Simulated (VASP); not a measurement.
Zr27HClO54: single point with PBE+D3(BJ)

The system is Zr27HClO54, a slab with vacuum.

```xyz
83
Lattice="10.7975 0.0000 0.0000 5.3988 9.3509 0.0000 0.0000 0.0000 22.8468" Properties=species:S:1:pos:R:3 pbc="T T T"
Zr    1.7996    1.0390    3.2347
Zr    5.3988    1.0390    3.2347
Zr    8.9979    1.0390    3.2347
Zr    3.5992    4.1560    3.2347
Zr    7.1983    4.1560    3.2347
Zr   10.7975    4.1560    3.2347
Zr    5.3988    7.2729    3.2347
Zr    8.9979    7.2729    3.2347
Zr   12.5971    7.2729    3.2347
Zr   10.7919    2.1240    6.2175
Zr    3.6038    2.0893    6.1468
Zr    7.1389    2.0675    6.1781
Zr   12.6340    5.2310    6.1618
Zr    5.3897    5.1635    6.1308
Zr    8.9467    5.2535    6.1581
Zr   14.3836    8.2744    6.1967
Zr    7.1499    8.3056    6.1465
Zr   10.8091    8.2966    6.1380
Zr   -0.0008    0.0128    9.1141
Zr    3.6082   -0.0190    9.1012
Zr    7.1782   -0.0108    9.0877
Zr    1.7478    3.1223    9.1001
Zr    5.3499    3.1309    9.0849
Zr    8.9995    3.1388    9.1160
Zr    3.6334    6.1969    9.1242
Zr    7.1778    6.2078    9.0947
Zr   10.7882    6.2356    9.0771
O     1.8266    1.0530    9.8007
O     5.4434    1.0959    9.8821
O     8.9925    1.0069    9.8784
O     3.5871    4.1926    9.8530
O     7.2276    4.1667    9.8680
O    10.7978    4.2095    9.8506
O     5.4108    7.3294    9.8063
O     8.9598    7.3020    9.8116
O    12.6554    7.2605    9.8244
O    10.7975    2.0780    3.9694
O     3.5992    2.0780    3.9694
O     7.1983    2.0780    3.9694
O    12.5971    5.1950    3.9694
O     5.3988    5.1950    3.9694
O     8.9979    5.1950    3.9694
O    14.3967    8.3119    3.9694
O     7.1983    8.3119    3.9694
O    10.7975    8.3119    3.9694
O     0.0203    0.0173    6.9018
O     3.6111   -0.0328    6.8633
O     7.2115    0.0050    6.9271
O     1.8711    3.1453    6.8807
O     5.4323    3.0775    6.8942
O     8.9959    3.1684    6.8857
O     3.5744    6.2310    6.8882
O     7.2321    6.2016    6.8736
O    10.7844    6.2190    6.9660
O     1.8281    1.0416    5.4019
O     5.4241    1.0090    5.3924
O     9.0336    1.0485    5.4663
O     3.6087    4.1817    5.4192
O     7.1673    4.1764    5.4146
O    10.7768    4.1423    5.4392
O     5.3881    7.2317    5.4194
O     8.9312    7.2917    5.3907
O    12.5640    7.2745    5.4165
O    10.8438    2.0392    8.3854
O     3.5980    2.0429    8.3931
O     7.1932    2.1011    8.4021
O    12.6620    5.2351    8.3664
O     5.3916    5.2279    8.3971
O     9.0171    5.1465    8.3767
O    14.3746    8.3203    8.3745
O     7.2257    8.3215    8.4010
O    10.7835    8.2836    8.3651
O     0.0000    0.0000    2.5000
O     3.5992    0.0000    2.5000
O     7.1983    0.0000    2.5000
O     1.7996    3.1170    2.5000
O     5.3988    3.1170    2.5000
O     8.9979    3.1170    2.5000
O     3.5992    6.2340    2.5000
O     7.1983    6.2340    2.5000
O    10.7975    6.2340    2.5000
Cl    8.9890    3.1077   11.8318
H     7.2329    4.1884   10.7924
```

```yaml
Program: VASP 6.6.1
Task: single point
Functional: PBE
Dispersion: D3(BJ)
Potentials_or_basis: VASP PAW PBE potentials, release 64 (Zr_sv, O, Cl, H)
Cutoff: 520 eV
k_mesh: 1 × 1 × 1
Occupations: gaussian, width 0.03 eV
Spin: no spin polarisation
```

```yaml
Largest_force: 3.863 eV/Å
Band_gap_on_the_k_mesh: 2.23 eV
Dispersion_energy_per_atom: -0.198 eV
```

Forces in eV/Å, atoms in the order of the input:
```
Zr  -0.306  0.087  0.792
Zr   0.109 -0.039  0.374
Zr   0.300  0.143  1.193
Zr  -0.150 -0.019  0.319
Zr   0.199 -0.109  0.530
Zr  -0.086 -0.344  1.039
Zr  -0.038  0.220  0.470
Zr  -0.117 -0.004  0.474
Zr   0.047  0.051  0.372
Zr  -0.452 -0.160 -0.919
Zr  -0.627 -0.880  0.043
Zr   1.724 -0.206 -0.290
Zr  -0.824 -0.588  0.215
Zr   0.100  0.441 -0.535
Zr   0.990 -1.114 -0.326
Zr   0.342  1.055  0.118
Zr   0.417  0.787  0.253
Zr  -0.593  0.221  0.391
Zr  -0.587  0.101 -0.322
Zr  -0.320  0.095 -0.812
Zr   0.924  0.066  0.338
Zr   0.039  0.158 -0.340
Zr  -1.554 -2.276 -1.029
Zr   2.068 -1.951  1.351
Zr  -1.366  1.175 -0.480
Zr   0.737  3.346 -1.784
Zr   0.592 -0.251  0.126
O   -0.065  0.038  0.900
O   -0.356 -0.061  0.188
O    0.199 -0.662 -0.930
O    0.646 -0.453  0.595
O   -1.718  0.736 -1.899
O    1.123 -0.085 -0.682
O    0.310 -0.925  0.865
O    0.123 -0.755  0.768
O   -0.510  0.142  0.646
O    0.072  0.011  0.229
O    0.253  0.231  0.439
O    0.026  0.070  0.460
O    0.108  0.047  0.399
O   -0.084 -0.072  0.288
O   -0.051  0.035  0.361
O   -0.090 -0.110  0.478
O   -0.370 -0.008  0.211
O   -0.073 -0.176  0.304
O   -0.076 -0.551  0.287
O    0.029  0.426  0.535
O   -0.517 -0.006 -0.104
O   -0.508 -0.128  0.636
O   -0.775  0.640  0.647
O   -0.192 -0.506  0.265
O    0.643  0.004  0.299
O   -0.818  0.396  1.258
O   -0.075  0.177 -0.698
O   -0.175  0.037  0.044
O   -0.160  0.267  0.079
O   -0.452 -0.168 -0.509
O    0.310 -0.260 -0.234
O   -0.037 -0.231 -0.244
O    0.505  0.461 -0.423
O    0.086  0.168  0.034
O    0.918 -0.306 -0.066
O    0.286 -0.018 -0.098
O   -0.572  1.102 -0.579
O    0.656  0.860 -0.687
O   -0.023  0.809 -0.568
O   -0.548 -0.524 -0.537
O    0.904 -0.871 -0.666
O   -1.214  0.575  0.003
O    0.500 -0.314 -0.978
O   -0.256 -0.576 -1.021
O    0.213  0.622 -0.174
O   -0.013 -0.116 -0.612
O    0.069 -0.005 -0.559
O   -0.092 -0.057 -0.576
O    0.155  0.090 -0.587
O   -0.041  0.047 -0.557
O   -0.088  0.064 -0.615
O    0.014 -0.064 -0.570
O   -0.060 -0.023 -0.567
O    0.037  0.068 -0.568
Cl  -0.458  0.386 -0.236
H    0.712 -0.480  3.766
```

Levels at points of the mesh, in eV from the valence-band top:
```
           k point  band 324  band 325  band 326  band 327  band 328  band 329  band 330  band 331  band 332  band 333
(0.00, 0.00, 0.00)     -1.32     -1.23     -0.80     -0.31      0.00      2.23      2.30      2.31      2.47      2.52
```

Run time: 13 min on 4 MPI ranks on Intel(R) Xeon(R) Platinum 8375C CPU @ 2.90GHz (Ice Lake), with other jobs on the host, peak memory 0.71 GiB a rank.

Caveat: the k points lie up to 0.67 Å⁻¹ apart; there is no dipole correction, which matters where the two faces differ.
